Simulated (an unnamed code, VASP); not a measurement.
**PbS: VASP beside the unnamed code**

```
Pb S
1.0
     2.05694   -3.56583    0.00000
     2.05694    3.56583    0.00000
     0.00000    0.00000    7.55994
Pb S
2 2
Direct
  0.00103 0.99897 0.48673
  0.99897 0.00103 0.98673
  0.66715 0.33285 0.69247
  0.33285 0.66715 0.19247
```

Alike in both runs: task single point; functional PBEsol; k mesh 6 × 6 × 4; no spin polarisation.

|  | VASP | unnamed code |
| --- | --- | --- |
| version | VASP 6.6.1 | unnamed code |
| potentials or method | VASP PAW PBE potentials, release 64 (Pb_d, S), cutoff 520 eV | plane waves, PAW |
| occupations | gaussian, width 0.01 eV | fixed |
| valence electrons in the cell | 40 | 40 |

VASP gave:

```
pressure (GPa)                                                : -1.8
traceless stress, the component that is largest in VASP (GPa) : -0.16
```

**Question.** Estimate the unnamed code's values.

**Answer.** Pressure (GPa): -1.8; traceless stress, the component that is largest in VASP (GPa): -0.17.

VASP's potentials were made for PBE, not for PBEsol.

Neither program's run includes spin-orbit coupling.
